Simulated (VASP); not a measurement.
# FeBiO3 (R3c) in VASP: further runs

The runs below take FeBiO3 through single point, with PBE+U.

Everything below comes from runs of VASP 6.6.1. Logs are shortened: lines on timing, memory, paths and dates and some standing lists are left out, and cuts for length are marked.

**1. The cell of the first run**

The structure is trigonal, space group R3c (No. 161). Conventional cell: a = 5.638 Å, b = 5.638 Å, c = 14.129 Å, α = 90.00°, β = 90.00°, γ = 120.00°. Within 2.6 Å of Fe (site symmetry 3) lie 6 O at 1.98 to 2.15 Å. Within 3.7 Å of Bi (site symmetry 3) lie 12 O at 2.31 to 3.51 Å and 7 Fe at 3.11 to 3.63 Å. O (site symmetry 1) has 2 Fe at 1.98 to 2.15 Å and 2 Bi at 2.31 to 2.51 Å within 2.6 Å.

**2. Single point, PBE+U, collinear spin, antiferromagnetic start**

File INCAR:

```
SYSTEM = FeBiO3
  ALGO = Normal
  EDIFF = 1E-6
  ENCUT = 700
  GGA = PE
  GGA_COMPAT = .FALSE.
  ISIF = 2
  ISMEAR = 0
  ISPIN = 2
  LASPH = .TRUE.
  LCHARG = .FALSE.
  LDAU = .TRUE.
  LDAUJ = 0 0 0
  LDAUL = 2 -1 -1
  LDAUPRINT = 1
  LDAUTYPE = 2
  LDAUU = 4 0 0
  LMAXMIX = 4
  LORBIT = 11
  LREAL = .FALSE.
  LWAVE = .FALSE.
  MAGMOM = 4.2 -4.2 0 0 0 0 0 0 0 0
  NBANDS = 64
  NELM = 200
  PREC = Accurate
  SIGMA = 0.05
```

File KPOINTS:

```
k-points
0
G
  4 4 4
  0 0 0
```

File POSCAR:

```
FeBiO3
1.0
    2.8188698751      1.6274752813      4.7095957644
   -2.8188698751      1.6274752813      4.7095957644
    0.0000000000     -3.2549505623      4.7095957645
Fe Bi O
2 2 6
Direct
    0.2221369223      0.2221369223      0.2221369223
    0.7221369188      0.7221369188      0.7221369188
    0.0017630073      0.0017630073      0.0017630073
    0.5017630353      0.5017630353      0.5017630353
    0.3899566306      0.5345630244      0.9356805258
    0.9356805258      0.3899566306      0.5345630244
    0.5345630244      0.9356805258      0.3899566306
    0.4356806215      0.0345628851      0.8899564291
    0.0345628851      0.8899564291      0.4356806215
    0.8899564291      0.4356806215      0.0345628851
```

Potentials or basis: VASP PAW PBE potentials, release 64 (Fe_sv, Bi_d, O).

Started as:

```bash
cat potpaw_PBE.64/Fe_sv/POTCAR potpaw_PBE.64/Bi_d/POTCAR potpaw_PBE.64/O/POTCAR > POTCAR
mpirun -np 1 vasp_std > vasp.out
```

OUTCAR:

```text
SYSTEM = FeBiO3
   EDIFF = 1E-6
   ENCUT = 700
   GGA = PE
   ISIF = 2
   ISMEAR = 0
   ISPIN = 2
   LASPH = .TRUE.
   LORBIT = 11
   LREAL = .FALSE.
   NELM = 200
   PREC = Accurate

 ion  position               nearest neighbor table
   1  0.222  0.222  0.222-   6 1.98   7 1.98   5 1.98   8 2.15  10 2.15   9 2.15   3 3.11
   2  0.722  0.722  0.722-  10 1.98   8 1.98   9 1.98   7 2.15   6 2.15   5 2.15   4 3.11
   3  0.002  0.002  0.002-   9 2.31  10 2.31   8 2.31   5 2.51   6 2.51   7 2.51   1 3.11
   4  0.502  0.502  0.502-   5 2.31   6 2.31   7 2.31   9 2.51  10 2.51   8 2.51   2 3.11
   5  0.390  0.535  0.936-   1 1.98   2 2.15   4 2.31   3 2.51
   6  0.936  0.390  0.535-   1 1.98   2 2.15   4 2.31   3 2.51
   7  0.535  0.936  0.390-   1 1.98   2 2.15   4 2.31   3 2.51
   8  0.436  0.035  0.890-   2 1.98   1 2.15   3 2.31   4 2.51
   9  0.035  0.890  0.436-   2 1.98   1 2.15   3 2.31   4 2.51
  10  0.890  0.436  0.035-   2 1.98   1 2.15   3 2.31   4 2.51

  LATTYP: Found a trigonal (rhomboedric) cell.
 ALAT       =     5.7249450153
 COS(alpha) =     0.5151164924

  Lattice vectors:

 A1 = (   2.8188698751,   1.6274752813,   4.7095957644)
 A2 = (  -2.8188698751,   1.6274752813,   4.7095957644)
 A3 = (   0.0000000000,  -3.2549505623,   4.7095957645)

Analysis of symmetry for initial positions (statically):
=====================================================================
 Subroutine PRICEL returns:
 Original cell was already a primitive cell.

 Routine SETGRP: Setting up the symmetry group for a
 trigonal (rhombohedral) supercell.

 Subroutine GETGRP returns: Found  6 space group operations
 (whereof  3 operations were pure point group operations)
 out of a pool of 12 trial point group operations.

The static configuration has the point symmetry C_3 .
 The point group associated with its full space group is C_3v.

Analysis of symmetry for dynamics (positions and initial velocities):
=====================================================================
 Subroutine PRICEL returns:
 Original cell was already a primitive cell.

 Routine SETGRP: Setting up the symmetry group for a
 trigonal (rhombohedral) supercell.

 Subroutine GETGRP returns: Found  6 space group operations
 (whereof  3 operations were pure point group operations)
 out of a pool of 12 trial point group operations.

The dynamic configuration has the point symmetry C_3 .
 The point group associated with its full space group is C_3v.

Analysis of structural, dynamic, and magnetic symmetry:
=====================================================================
 Subroutine PRICEL returns:
 Original cell was already a primitive cell.

 Routine SETGRP: Setting up the symmetry group for a
 trigonal (rhombohedral) supercell.

 Subroutine GETGRP returns: Found  6 space group operations
 (whereof  3 operations were pure point group operations)
 out of a pool of 12 trial point group operations.

The overall configuration has the point symmetry C_3 .
 The point group associated with its full space group is C_3v.

 Subroutine INISYM returns: Found  6 space group operations
 (whereof  3 operations are pure point group operations),
 and found     1 'primitive' translations

----------------------------------------------------------------------------------------

                                     Primitive cell

  volume of cell :     129.6356

  direct lattice vectors                    reciprocal lattice vectors
     2.818869875  1.627475281  4.709595764     0.177376049  0.102408109  0.070777483
    -2.818869875  1.627475281  4.709595764    -0.177376049  0.102408109  0.070777483
     0.000000000 -3.254950562  4.709595765     0.000000000 -0.204816219  0.070777483

  length of vectors
     5.724945015  5.724945015  5.724945015     0.216700567  0.216700567  0.216700567

  position of ions in fractional coordinates (direct lattice)
[... 158 lines left out ...]

atom =   2  type =  1  l = 2

 onsite density matrix

spin component  1

  0.1207  0.0381 -0.0000 -0.0455 -0.0000
  0.0381  0.1480 -0.0000 -0.0000 -0.0455
 -0.0000 -0.0000  0.0744 -0.0000  0.0000
 -0.0455 -0.0000 -0.0000  0.1480 -0.0381
 -0.0000 -0.0455  0.0000 -0.0381  0.1207

spin component  2

  0.9272  0.0052 -0.0000 -0.0071 -0.0000
  0.0052  0.9327 -0.0000 -0.0000 -0.0071
 -0.0000 -0.0000  0.9199 -0.0000  0.0000
 -0.0071 -0.0000 -0.0000  0.9327 -0.0052
 -0.0000 -0.0071  0.0000 -0.0052  0.9272

 occupancies and eigenvectors

  o =  0.0735  v =  0.2167 -0.5694  0.0000 -0.2518 -0.7520  0.0000  0.0000  0.0000  0.0000  0.0000      0.0000  0.0000  0.0000  0.0000  0.0000  0.0000  0.0000  0.0000  0.0000  0.0000
  o =  0.0735  v =  0.7520 -0.2518  0.0000  0.5694  0.2167  0.0000  0.0000  0.0000  0.0000  0.0000      0.0000  0.0000  0.0000  0.0000  0.0000  0.0000  0.0000  0.0000  0.0000  0.0000
  o =  0.0744  v = -0.0000  0.0000  1.0000  0.0000  0.0000  0.0000  0.0000  0.0000  0.0000  0.0000      0.0000  0.0000  0.0000  0.0000  0.0000  0.0000  0.0000  0.0000  0.0000  0.0000
  o =  0.1952  v = -0.5692 -0.2160  0.0000  0.7522 -0.2522  0.0000  0.0000  0.0000  0.0000  0.0000      0.0000  0.0000  0.0000  0.0000  0.0000  0.0000  0.0000  0.0000  0.0000  0.0000
  o =  0.1952  v =  0.2522  0.7522 -0.0000  0.2160 -0.5692  0.0000  0.0000  0.0000  0.0000  0.0000      0.0000  0.0000  0.0000  0.0000  0.0000  0.0000  0.0000  0.0000  0.0000  0.0000
  o =  0.9199  v =  0.0000  0.0000  0.0000  0.0000  0.0000  0.0000 -0.0000  1.0000 -0.0000 -0.0000      0.0000  0.0000  0.0000  0.0000  0.0000  0.0000  0.0000  0.0000  0.0000  0.0000
  o =  0.9208  v =  0.0000  0.0000  0.0000  0.0000  0.0000  0.2143 -0.5532 -0.0000 -0.2125 -0.7765      0.0000  0.0000  0.0000  0.0000  0.0000  0.0000  0.0000  0.0000  0.0000  0.0000
  o =  0.9208  v =  0.0000  0.0000  0.0000  0.0000  0.0000  0.7765 -0.2125 -0.0000  0.5532  0.2143      0.0000  0.0000  0.0000  0.0000  0.0000  0.0000  0.0000  0.0000  0.0000  0.0000
  o =  0.9392  v =  0.0000  0.0000  0.0000  0.0000  0.0000 -0.5497 -0.2016 -0.0000  0.7799 -0.2215      0.0000  0.0000  0.0000  0.0000  0.0000  0.0000  0.0000  0.0000  0.0000  0.0000
  o =  0.9392  v =  0.0000  0.0000  0.0000  0.0000  0.0000  0.2215  0.7799 -0.0000  0.2016 -0.5497      0.0000  0.0000  0.0000  0.0000  0.0000  0.0000  0.0000  0.0000  0.0000  0.0000

 number of electron      98.0000019 magnetization      -0.0000000

 Free energy of the ion-electron system (eV)
  ---------------------------------------------------
  ext. energy  EPLUGINS =         0.00000000
  ---------------------------------------------------
  free energy    TOTEN  =       -62.74080178 eV

  energy without entropy =      -62.74080178  energy(sigma->0) =      -62.74080178

 E-fermi :   6.6556     XC(G=0): -11.2276

 val. band max:        6.2205376714   @ k =   0.2500   0.2500   0.0000
 cond. band min:       8.4772598093   @ k =   0.5000   0.5000   0.5000
 fundamental gap:      2.2567221378
 Fermi energy:         6.6556076341

 spin component 1

 k-point     1 :       0.0000    0.0000    0.0000
  band No.  band energies     occupation
      1     -84.5056      1.00000
      2     -79.5540      1.00000
      3     -50.5083      1.00000
      4     -50.4477      1.00000
      5     -50.4477      1.00000
      6     -45.6650      1.00000
[... 821 lines left out ...]
     60      11.8392      0.00000
     61      15.7437      0.00000
 Fermi energy:         6.6556076341

 spin component 2

 k-point     1 :       0.0000    0.0000    0.0000
  band No.  band energies     occupation
      1     -84.5057      1.00000
      2     -79.5539      1.00000
      3     -50.5084      1.00000
      4     -50.4478      1.00000
      5     -50.4478      1.00000
      6     -45.6649      1.00000
[... 821 lines left out ...]
     60      11.8392      0.00000
     61      15.7436      0.00000
 [bands above 61 left out]

------------------------ aborting loop because EDIFF is reached ----------------------------------------

  FORCE on cell =-STRESS in cart. coord.  units (eV):
  Direction    XX          YY          ZZ          XY          YZ          ZX
  --------------------------------------------------------------------------------------
  -------------------------------------------------------------------------------------
  Total       -0.7022409     -0.7022409     -0.6290777      0.0000000      0.0000000      0.0000000
  in kB       -8.6790542     -8.6790542     -7.7748241      0.0000000      0.0000000      0.0000000
  external PRESSURE =      -8.3776442 kB  Pullay stress =       0.0000000 kB

 VOLUME and BASIS-vectors are now :
 -----------------------------------------------------------------------------
  energy-cutoff  :      700.00
  volume of cell :      129.64
      direct lattice vectors                 reciprocal lattice vectors
     2.818869875  1.627475281  4.709595764     0.177376049  0.102408109  0.070777483
    -2.818869875  1.627475281  4.709595764    -0.177376049  0.102408109  0.070777483
     0.000000000 -3.254950562  4.709595765     0.000000000 -0.204816219  0.070777483

 POSITION                                       TOTAL-FORCE (eV/Angst)
 -----------------------------------------------------------------------------------
      0.00000      0.00000      3.13853         0.000000     -0.000000     -0.031570
      0.00000      0.00000     10.20292         0.000000     -0.000000     -0.031570
      0.00000      0.00000      0.02491         0.000000     -0.000000     -0.038207
      0.00000      0.00000      7.08930         0.000000     -0.000000     -0.038207
     -0.40763     -1.54096      8.76079         0.022184     -0.045167      0.023259
      1.53832      0.41747      8.76079         0.028024      0.041795      0.023259
     -1.13070      1.12350      8.76079        -0.050208      0.003372      0.023259
      1.13070     -2.13145      6.40599         0.050208      0.003372      0.023259
     -2.41124      0.08651      6.40599        -0.022184     -0.045167      0.023259
      1.28054      2.04494      6.40599        -0.028024      0.041795      0.023259
 -----------------------------------------------------------------------------------
    total drift:                                0.000020      0.000000     -0.001166

  FREE ENERGIE OF THE ION-ELECTRON SYSTEM (eV)
  ---------------------------------------------------
  free  energy   TOTEN  =       -62.7408017844 eV

  energy  without entropy=      -62.7408017844  energy(sigma->0) =      -62.74080178

 total charge

# of ion       s       p       d       tot
------------------------------------------
    1        2.136   6.032   5.231  13.399
    2        2.136   6.032   5.231  13.399
    3        1.650   0.846  10.019  12.515
    4        1.650   0.846  10.019  12.515
    5        1.567   3.421   0.000   4.989
    6        1.567   3.421   0.000   4.989
    7        1.567   3.421   0.000   4.989
    8        1.567   3.421   0.000   4.989
    9        1.567   3.421   0.000   4.989
   10        1.567   3.421   0.000   4.989
--------------------------------------------------
tot         16.975  34.284  30.499  81.758

 magnetization (x)

# of ion       s       p       d       tot
------------------------------------------
    1        0.010   0.011   4.019   4.040
    2       -0.010  -0.011  -4.019  -4.040
    3        0.001  -0.004   0.001  -0.003
    4       -0.001   0.004  -0.001   0.003
    5        0.001   0.046   0.000   0.047
    6        0.001   0.046   0.000   0.047
    7        0.001   0.046   0.000   0.047
    8       -0.001  -0.046   0.000  -0.047
    9       -0.001  -0.046   0.000  -0.047
   10       -0.001  -0.046   0.000  -0.047
--------------------------------------------------
tot          0.000   0.000   0.000   0.000
```

It took 7.9 min on 1 thread of Intel Xeon Platinum 8259CL at 2.50GHz (Skylake/Cascade Lake), shared host; peak memory 0.59 GiB.

Results:

| Quantity | Value |
| --- | --- |
| Free energy | -62.7408 eV |
| Pressure | -0.8 GPa |
| Largest force | 0.055 eV/Å |
| Band gap on the k mesh | 2.26 eV (least direct gap 2.31 eV) |
| Net moment | 0.00 μB per cell |
| Site moments | Fe +4.04, -4.04; Bi -0.00, +0.00; O +0.05, -0.05 (each value once) μB |
| Valence electrons inside the program's atomic spheres | Fe 13.40; Bi 12.52; O 4.99 |

Forces on the atoms (eV/Å):
```
Fe   0.000  0.000 -0.032
Fe   0.000  0.000 -0.032
Bi   0.000  0.000 -0.038
Bi   0.000  0.000 -0.038
O    0.022 -0.045  0.023
O    0.028  0.042  0.023
O   -0.050  0.003  0.023
O    0.050  0.003  0.023
O   -0.022 -0.045  0.023
O   -0.028  0.042  0.023
```

Stress tensor (GPa, compression positive):
```
-0.87  0.00  0.00
 0.00 -0.87  0.00
 0.00  0.00 -0.78
```

Eigenvalues of the final occupation matrices:
```
    site  spin  trace               eigenvalues
site 1 d     1   4.64  0.92 0.92 0.92 0.94 0.94
site 1 d     2   0.61  0.07 0.07 0.07 0.20 0.20
site 2 d     1   0.61  0.07 0.07 0.07 0.20 0.20
site 2 d     2   4.64  0.92 0.92 0.92 0.94 0.94
```

Caveat: spin-orbit coupling is left out, which moves the levels of the heavy elements.

**3. Single point, PBE+U, collinear spin, antiferromagnetic start**

File INCAR:

```
  ALGO = Normal
  EDIFF = 1E-6
  ENCUT = 700
  GGA = PE
  GGA_COMPAT = False
  ISIF = 2
  ISMEAR = 0
  ISPIN = 2
  LASPH = True
  LCHARG = False
  LDAU = True
  LDAUJ = 0 0 0
  LDAUL = 2 -1 -1
  LDAUPRINT = 1
  LDAUTYPE = 2
  LDAUU = 4 0 0
  LMAXMIX = 4
  LORBIT = 11
  LREAL = False
  LWAVE = False
  MAGMOM = 4.19 -4.19 0 0 0 0 0 0 0 0
  NBANDS = 64
  NELM = 200
  PREC = Accurate
  SIGMA = 0.05
```

File KPOINTS:

```
k-points
0
Gamma
  4 4 4
```

File POSCAR:

```
FeBiO3
1.0
    2.8188698751      1.6274752813      4.7095957644
   -2.8188698751      1.6274752813      4.7095957644
    0.0000000000     -3.2549505622      4.7095957645
Fe Bi O
2 2 6
Direct
    0.2221513759      0.2221513759      0.2221513759
    0.7221514160      0.7221514160      0.7221514160
    0.0017422192      0.0017422192      0.0017422192
    0.5017423399      0.5017423399      0.5017423399
    0.3899795373      0.5345213982      0.9357050948
    0.9357050948      0.3899795373      0.5345213982
    0.5345213982      0.9357050948      0.3899795373
    0.4357047580      0.0345218686      0.8899799922
    0.0345218686      0.8899799922      0.4357047580
    0.8899799922      0.4357047580      0.0345218686
```

Potentials or basis: VASP PAW PBE potentials, release 64 (Fe_sv, Bi_d, O).

Started as:

```bash
cat potpaw_PBE.64/Fe_sv/POTCAR potpaw_PBE.64/Bi_d/POTCAR potpaw_PBE.64/O/POTCAR > POTCAR
mpirun -np 1 vasp_std > vasp.out
```

It took 11 min on 1 thread of Intel Xeon Platinum 8488C (Sapphire Rapids), shared host; peak memory 0.58 GiB.

It converged, with:

```
Free energy                                           : -62.7409 eV
Pressure                                              : -0.8 GPa
Largest force                                         : 0.053 eV/Å
Band gap on the k mesh                                : 2.26 eV (least direct gap 2.31 eV)
Net moment                                            : 0.00 μB per cell
Site moments                                          : Fe +4.04, -4.04; Bi -0.00, +0.00; O +0.05, -0.05 (each value once) μB
Valence electrons inside the program's atomic spheres : Fe 13.40; Bi 12.51; O 4.99
```

Forces in eV/Å, atoms in the order of the input:
```
Fe   0.000  0.000 -0.035
Fe   0.000  0.000 -0.035
Bi   0.000  0.000 -0.034
Bi   0.000  0.000 -0.034
O    0.021 -0.043  0.023
O    0.027  0.040  0.023
O   -0.048  0.003  0.023
O    0.048  0.003  0.023
O   -0.021 -0.043  0.023
O   -0.027  0.040  0.023
```

Stress tensor (GPa, compression positive):
```
-0.87  0.00  0.00
 0.00 -0.87  0.00
 0.00  0.00 -0.79
```

Levels at points of the mesh, in eV from the valence-band top:
Spin up:
```csv
k point,band 46,band 47,band 48,band 49,band 50,band 51,band 52,band 53
"(0.00, 0.00, 0.00)",-0.71,-0.71,-0.70,-0.44,2.38,2.38,2.41,3.66
"(0.50, 0.00, 0.00)",-0.76,-0.67,-0.40,-0.14,2.32,2.43,2.60,3.26
"(0.50, 0.50, 0.00)",-1.04,-0.75,-0.62,-0.24,2.37,2.48,2.60,2.71
"(0.50, 0.50, 0.50)",-0.41,-0.32,-0.32,-0.05,2.26,2.47,2.47,3.40
```
Spin down:
```tsv
k point	band 47	band 48	band 49	band 50	band 51	band 52
(0.00, 0.00, 0.00)	-0.71	-0.70	-0.44	2.38	2.38	2.41
(0.50, 0.00, 0.00)	-0.67	-0.40	-0.14	2.32	2.43	2.60
(0.50, 0.50, 0.00)	-0.75	-0.62	-0.24	2.37	2.48	2.60
(0.50, 0.50, 0.50)	-0.32	-0.32	-0.05	2.26	2.47	2.47
```

Eigenvalues of the final occupation matrices:
```csv
site,spin,trace,eigenvalues
site 1 d,1,4.64,0.92 0.92 0.92 0.94 0.94
site 1 d,2,0.61,0.07 0.07 0.07 0.20 0.20
site 2 d,1,0.61,0.07 0.07 0.07 0.20 0.20
site 2 d,2,4.64,0.92 0.92 0.92 0.94 0.94
```

Caveat: spin-orbit coupling is left out, which moves the levels of the heavy elements. A k mesh can miss the band edges.
